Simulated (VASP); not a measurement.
# CsAgTe3 (I4/mcm) in VASP: single point with PBEsol

Aim: the single point of CsAgTe3 with PBEsol.

All numbers are computed with VASP 6.6.1; they aren't measurements. Logs are shortened: lines on timing, memory, paths and dates and some standing lists are left out, and cuts for length are marked.

**1. The cell of the first run**

The structure is tetragonal, space group I4/mcm (No. 140). Conventional cell: a = 7.731 Å, b = 7.731 Å, c = 10.151 Å, α = 90.00°, β = 90.00°, γ = 90.00°. Within 3.3 Å of Te (site symmetry m2m) lie 2 Ag at 2.51 to 2.95 Å. Te (site symmetry -42m) has 2 Ag at 2.54 Å within 3.3 Å. Ag (site symmetry mmm) has 6 Te at 2.51 to 2.95 Å within 3.3 Å. Cs (site symmetry 422) has 12 Te at 3.74 to 3.87 Å and 8 Ag at 4.62 Å and 2 Cs at 5.08 Å within 5.1 Å.

**2. Single point, PBEsol**

File INCAR:

```
PREC     = Accurate       # precision mode
ENCUT    = 520            # plane-wave cutoff, eV
EDIFF    = 1E-7           # SCF threshold, eV
ISMEAR   = -1             # smearing method
SIGMA    = 0.1            # smearing width, eV
LREAL    = F              # projectors in reciprocal space
LASPH    = T              # aspherical terms in the spheres
NELM     = 80             # most SCF steps
ALGO     = Normal         # electronic algorithm
ISIF     = 2              # what is computed and relaxed
LWAVE    = F              # write WAVECAR
LCHARG   = F              # write CHGCAR
GGA      = PS             # functional
NBANDS   = 49             # bands
```

File KPOINTS:

```
Automatic mesh
0
Gamma
  6 6 6
```

File POSCAR:

```
CsAgTe3
1.0
   -3.8656410000      3.8656410000      5.0755530000
    3.8656410000     -3.8656410000      5.0755530000
    3.8656410000      3.8656410000     -5.0755530000
Te Ag Cs
6 2 2
Direct
    0.7300000000      0.2300000000      0.9600000000
    0.2300000000      0.2700000000      0.5000000000
    0.2700000000      0.7700000000      0.0400000000
    0.7700000000      0.7300000000      0.5000000000
    0.7500000000      0.2500000000      0.5000000000
    0.2500000000      0.7500000000      0.5000000000
    0.5000000000      0.0000000000      0.5000000000
    0.0000000000      0.5000000000      0.5000000000
    0.2500000000      0.2500000000      0.0000000000
    0.7500000000      0.7500000000      0.0000000000
```

Potentials or basis: VASP PAW PBE potentials, release 64 (Te, Ag, Cs_sv).

Launch:

```console
cat potpaw_PBE.64/Te/POTCAR potpaw_PBE.64/Ag/POTCAR potpaw_PBE.64/Cs_sv/POTCAR > POTCAR
mpirun -np 1 vasp_std > vasp.out
```

OUTCAR:

```text
PREC = Accurate
   ENCUT = 520
   EDIFF = 1E-7
   ISMEAR = -1
   LREAL = F
   LASPH = T
   NELM = 80
   ISIF = 2
   GGA = PS

 ion  position               nearest neighbor table
   1  0.730  0.230  0.960-   7 2.51   8 2.95   6 3.57   5 3.57
   2  0.230  0.270  0.500-   8 2.51   7 2.95   5 3.57   6 3.57
   3  0.270  0.770  0.040-   7 2.51   8 2.95   5 3.57   6 3.57
   4  0.770  0.730  0.500-   8 2.51   7 2.95   5 3.57   6 3.57
   5  0.750  0.250  0.500-   7 2.54   8 2.54   2 3.57   4 3.57   3 3.57   1 3.57
   6  0.250  0.750  0.500-   7 2.54   8 2.54   2 3.57   4 3.57   1 3.57   3 3.57
   7  0.500  0.000  0.500-   1 2.51   3 2.51   5 2.54   6 2.54   2 2.95   4 2.95
   8  0.000  0.500  0.500-   2 2.51   4 2.51   5 2.54   6 2.54   3 2.95   1 2.95
   9  0.250  0.250  0.000-
  10  0.750  0.750  0.000-

  LATTYP: Found a body centered tetragonal cell.
 ALAT       =     7.7312820000
 C/A-ratio  =     1.3129912995

  Lattice vectors:

 A1 = (  -3.8656410000,   3.8656410000,   5.0755530000)
 A2 = (   3.8656410000,  -3.8656410000,   5.0755530000)
 A3 = (   3.8656410000,   3.8656410000,  -5.0755530000)

Analysis of symmetry for initial positions (statically):
=====================================================================
 Subroutine PRICEL returns:
 Original cell was already a primitive cell.

 Routine SETGRP: Setting up the symmetry group for a
 body centered tetragonal supercell.

 Subroutine GETGRP returns: Found 16 space group operations
 (whereof  8 operations were pure point group operations)
 out of a pool of 16 trial point group operations.

The static configuration has the point symmetry C_4h.
 The point group associated with its full space group is D_4h.

Analysis of symmetry for dynamics (positions and initial velocities):
=====================================================================
 Subroutine PRICEL returns:
 Original cell was already a primitive cell.

 Routine SETGRP: Setting up the symmetry group for a
 body centered tetragonal supercell.

 Subroutine GETGRP returns: Found 16 space group operations
 (whereof  8 operations were pure point group operations)
 out of a pool of 16 trial point group operations.

The dynamic configuration has the point symmetry C_4h.
 The point group associated with its full space group is D_4h.

 Subroutine INISYM returns: Found 16 space group operations
 (whereof  8 operations are pure point group operations),
 and found     1 'primitive' translations

----------------------------------------------------------------------------------------

                                     Primitive cell

  volume of cell :     303.3796

  direct lattice vectors                    reciprocal lattice vectors
    -3.865641000  3.865641000  5.075553000     0.000000000  0.129344655  0.098511433
     3.865641000 -3.865641000  5.075553000     0.129344655  0.000000000  0.098511433
     3.865641000  3.865641000 -5.075553000     0.129344655  0.129344655  0.000000000

  length of vectors
     7.459731827  7.459731827  7.459731827     0.162587029  0.162587029  0.182920965

  position of ions in fractional coordinates (direct lattice)
     0.730000000  0.230000000  0.960000000
     0.230000000  0.270000000  0.500000000
     0.270000000  0.770000000  0.040000000
     0.770000000  0.730000000  0.500000000
     0.750000000  0.250000000  0.500000000
     0.250000000  0.750000000  0.500000000
     0.500000000  0.000000000  0.500000000
     0.000000000  0.500000000  0.500000000
     0.250000000  0.250000000  0.000000000
     0.750000000  0.750000000  0.000000000

  ion indices of the primitive-cell ions
   primitive index   ion index
                 1           1
                 2           2
                 3           3
                 4           4
                 5           5
                 6           6
                 7           7
                 8           8
                 9           9
                10          10

----------------------------------------------------------------------------------------

 KPOINTS: Automatic mesh

Automatic generation of k-mesh.
 Grid dimensions read from file:
 generate k-points for:    6    6    6

 Generating k-lattice:

  Cartesian coordinates                     Fractional coordinates (reciprocal lattice)
     0.000000000  0.021557442  0.016418572     0.166666667 -0.000000000  0.000000000
     0.021557442  0.000000000  0.016418572    -0.000000000  0.166666667  0.000000000
     0.021557442  0.021557442  0.000000000     0.000000000  0.000000000  0.166666667

  Length of vectors
     0.027097838  0.027097838  0.030486827

  Shift w.r.t. Gamma in fractional coordinates (k-lattice)
     0.000000000  0.000000000  0.000000000

 Subroutine IBZKPT returns following result:
 ===========================================

 Found     30 irreducible k-points:

 Following reciprocal coordinates:
            Coordinates               Weight
  0.000000  0.000000  0.000000      1.000000
  0.166667  0.000000  0.000000      8.000000
  0.333333  0.000000 -0.000000      8.000000
  0.500000  0.000000 -0.000000      4.000000
  0.166667  0.166667  0.000000      8.000000
  0.333333  0.166667 -0.000000     16.000000
[... 16 lines left out ...]
 -0.333333 -0.333333  0.166667      8.000000
 -0.166667 -0.333333  0.166667      8.000000
 [... further k-points ...]
   k-points           NKPTS =     30   k-points in BZ     NKDIM =     30   number of bands    NBANDS=     49
   number of dos      NEDOS =    301   number of ions     NIONS =     10
   total plane-waves  NPLWV = 175616
   dimension x,y,z NGX =    56 NGY =   56 NGZ =   56
   dimension x,y,z NGXF=   112 NGYF=  112 NGZF=  112
   ions per type =               6   2   2
   NGX,Y,Z   is equivalent  to a cutoff of  12.48, 12.48, 12.48 a.u.
   NGXF,Y,Z  is equivalent  to a cutoff of  24.96, 24.96, 24.96 a.u.
 SYSTEM =  unknown system
   PREC   = accura    normal or accurate (medium, high low for compatibility)
   ISTART =      0    job   : 0-new  1-cont  2-samecut
   ICHARG =      2    charge: 1-file 2-atom 10-const
   ISPIN  =      1    spin polarized calculation?
   LNONCOLLINEAR =      F non collinear calculations
   LSORBIT =      F    spin-orbit coupling
   LASPH  =      T    aspherical Exc in radial PAW
   ENCUT  =  520.0 eV  38.22 Ry    6.18 a.u.  13.87 13.87 13.87*2*pi/ulx,y,z
   NELM   =     80;   NELMIN=  2; NELMDL= -5     # of ELM steps
   EDIFF  = 0.1E-06   stopping-criterion for ELM
   LREAL  =      F    real-space projection
   EDIFFG = 0.1E-05   stopping-criterion for IOM
   NSW    =      0    number of steps for IOM
   IBRION =     -1    ionic relax: 0-MD 1-quasi-New 2-CG
   NFREE  =      0    steps in history (QN), initial steepest desc. (CG)
   ISIF   =      2    stress and relaxation
   ISYM   =      2    0-nonsym 1-usesym 2-fastsym
   POTIM  = 0.5000    time-step for ionic-motion
   TEBEG  =    0.0;   TEEND  =   0.0 temperature during run
   PSTRESS=    0.0 pullay stress
   NELECT =      76.0000    total number of electrons
   NUPDOWN=      -1.0000    fix difference up-down
   EMIN   =  10.00;   EMAX   =-10.00  energy-range for DOS
   EFERMI =   0.00;   METHOD = LEGACY
   ISMEAR =    -1;   SIGMA  =   0.10  broadening in eV -4-tet -1-fermi 0-gaus
   EFERMI_NEDOS =   21; number of points for ismear=-14 and -15
   IALGO  =     38    algorithm
   IMIX   =      4    mixing-type and parameters
     AMIX     =   0.40;   BMIX     =  1.00
     AMIX_MAG =   1.60;   BMIX_MAG =  1.00
  volume/ion in A,a.u.               =      30.34       204.73
  Fermi-wavevector in a.u.,A,eV,Ry     =   1.032010  1.950216 14.490811  1.065045
  Thomas-Fermi vector in A             =   2.166186
   LORBIT       =      0    0 simple, 1 ext, 2 COOP (PROOUT), +10 PAW based schemes
   GGA     = PS    functional components
   LHFCALC =     F    Hartree Fock is set to
   AEXX    =    0.0000 exact exchange contribution
   IVDW    =     0    specifies the selected vdW correction
   LEPSILON=     F    determine dielectric tensor
   LRPA    =     F    only Hartree local field effects (RPA)
 non-spin polarized calculation
  energy-cutoff  :      520.00
  volume of cell :      303.38
 maximum number of plane-waves:      8204
   NGX = 27   NGY = 27   NGZ = 27

 number of electron      76.0000003 magnetization

 Free energy of the ion-electron system (eV)
  ---------------------------------------------------
  ext. energy  EPLUGINS =         0.00000000
  ---------------------------------------------------
  free energy    TOTEN  =       -29.50659342 eV

  energy without entropy =      -29.22529115  energy(sigma->0) =      -29.36594229

 E-fermi :   5.2276     XC(G=0):  -9.7193

 val. band max:        5.2204209962   @ k =   0.3333   0.3333   0.0000
 cond. band min:       5.2535516724   @ k =  -0.3333   0.3333   0.0000
 fundamental gap:      0.0331306762
 Fermi energy:         5.2275808463

 k-point     1 :       0.0000    0.0000    0.0000
  band No.  band energies     occupation
      1     -15.5974      2.00000
      2     -15.5758      2.00000
      3      -7.1024      2.00000
      4      -5.7734      2.00000
      5      -5.4352      2.00000
      6      -5.4251      2.00000
[... 41 lines left out ...]
     48       9.6720      0.00000
     49       9.6731      0.00000

 k-point     2 :       0.1667    0.0000    0.0000
  band No.  band energies     occupation
      1     -15.5957      2.00000
      2     -15.5770      2.00000
      3      -7.0486      2.00000
      4      -5.8959      2.00000
      5      -5.5261      2.00000
      6      -5.4557      2.00000
[... 1136 lines left out ...]
 k-point    24 :      -0.1667   -0.3333    0.1667
  band No.  band energies     occupation
      1     -15.5906      2.00000
      2     -15.5813      2.00000
      3      -6.8275      2.00000
      4      -6.2818      2.00000
      5      -5.6000      2.00000
      6      -5.5005      2.00000
[... 41 lines left out ...]
     48      10.1547      0.00000
     49      10.4892      0.00000

 [... further k-points ...]

------------------------ aborting loop because EDIFF is reached ----------------------------------------

  FORCE on cell =-STRESS in cart. coord.  units (eV):
  Direction    XX          YY          ZZ          XY          YZ          ZX
  --------------------------------------------------------------------------------------
  -------------------------------------------------------------------------------------
  Total       11.3946872     11.3946872     19.7926987      0.0000000      0.0000000      0.0000000
  in kB       60.1764544     60.1764544    104.5271717      0.0000000      0.0000000      0.0000000
  external PRESSURE =      74.9600268 kB  Pullay stress =       0.0000000 kB

 VOLUME and BASIS-vectors are now :
 -----------------------------------------------------------------------------
  energy-cutoff  :      520.00
  volume of cell :      303.38
      direct lattice vectors                 reciprocal lattice vectors
    -3.865641000  3.865641000  5.075553000     0.000000000  0.129344655  0.098511433
     3.865641000 -3.865641000  5.075553000     0.129344655  0.000000000  0.098511433
     3.865641000  3.865641000 -5.075553000     0.129344655  0.129344655  0.000000000

 POSITION                                       TOTAL-FORCE (eV/Angst)
 -----------------------------------------------------------------------------------
      1.77819      5.64384     -0.00000         1.204087      1.204087      0.000000
      2.08745      1.77819      0.00000        -1.204087      1.204087     -0.000000
      2.08745     -1.77819      5.07555        -1.204087     -1.204087     -0.000000
      1.77819      2.08745      5.07555         1.204087     -1.204087      0.000000
      0.00000      3.86564      2.53778         0.000000     -0.000000     -0.000000
      3.86564      0.00000      2.53778         0.000000     -0.000000     -0.000000
      0.00000      3.86564      0.00000         0.000000     -0.000000     -0.000000
      3.86564      0.00000      0.00000         0.000000     -0.000000     -0.000000
      0.00000      0.00000      2.53778         0.000000     -0.000000     -0.000000
      0.00000      0.00000      7.61333         0.000000     -0.000000     -0.000000
 -----------------------------------------------------------------------------------
    total drift:                               -0.000000      0.000000     -0.000000

  FREE ENERGIE OF THE ION-ELECTRON SYSTEM (eV)
  ---------------------------------------------------
  free  energy   TOTEN  =       -29.5065934226 eV

  energy  without entropy=      -29.2252911476  energy(sigma->0) =      -29.36594229
```

It took 9 min on 1 thread of Intel Xeon 8481C, shared host; peak memory 0.69 GiB.

Results:

* Free energy: -29.5066 eV
* Pressure: 7.5 GPa
* Largest force: 1.703 eV/Å
* Band gap on the k mesh: zero (bands 38 and 39 overlap by 0.99 eV)

Forces on the atoms (eV/Å):
```
Te   1.204  1.204  0.000
Te  -1.204  1.204  0.000
Te  -1.204 -1.204  0.000
Te   1.204 -1.204  0.000
Te   0.000  0.000  0.000
Te   0.000  0.000  0.000
Ag   0.000  0.000  0.000
Ag   0.000  0.000  0.000
Cs   0.000  0.000  0.000
Cs   0.000  0.000  0.000
```

Stress tensor (GPa, compression positive):
```
 6.02  0.00  0.00
 0.00  6.02  0.00
 0.00  0.00 10.45
```

Caveat: the cell stands under pressure; the PAW data sets were made with another functional, which shifts forces and pressure a little; spin-orbit coupling is left out, which moves the levels of the heavy elements.

The gap in the log of VASP goes by the Fermi energy; the results here count the filled bands.